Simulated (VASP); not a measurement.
**FeRu: single point with LDA**

Crystal: FeRu.

```
Fe Ru
1.0
     2.74455    0.00000    0.00000
    -1.37227    2.37685    0.00000
     0.00000    0.00000    4.22693
Fe Ru
1 1
Direct
  0.00000 0.00000 0.50000
  0.66667 0.33333 0.00000
```

```json
{
 "Program": "VASP 6.6.1",
 "Task": "single point",
 "Functional": "LDA",
 "Potentials or basis": "VASP PAW LDA potentials, release 64 (Fe, Ru_pv)",
 "Cutoff": "520 eV",
 "k mesh": "12 × 12 × 7",
 "Occupations": "fermi-dirac, width 0.05 eV",
 "Spin": "no spin polarisation"
}
```

The pressure is -40.7 GPa and the band gap on the k mesh is zero (bands 11 and 12 overlap by 1.58 eV).

Stress tensor (GPa, compression positive):
```
-40.52   0.00   0.00
  0.00 -40.52   0.00
  0.00   0.00 -41.11
```

Levels at points of the mesh, in eV from the Fermi level:
```
           k point  band 7  band 8  band 9  band 10  band 11  band 12  band 13  band 14  band 15  band 16
(0.00, 0.00, 0.00)   -2.03   -1.27   -0.96    -0.96    -0.95    -0.95     0.84     0.84     1.21     8.52
(0.50, 0.00, 0.00)   -2.05   -1.66   -1.22    -0.85     0.45     1.22     1.67     2.48     4.98     9.92
```

Run time: 62 s on 1 thread of Intel Xeon 8259CL (shared host), peak memory 0.16 GiB.

Caveat: the cell stands under tension; the run has no spin polarisation. Spin polarisation is off, so any magnetic state and its effect on volume and gap are missing.
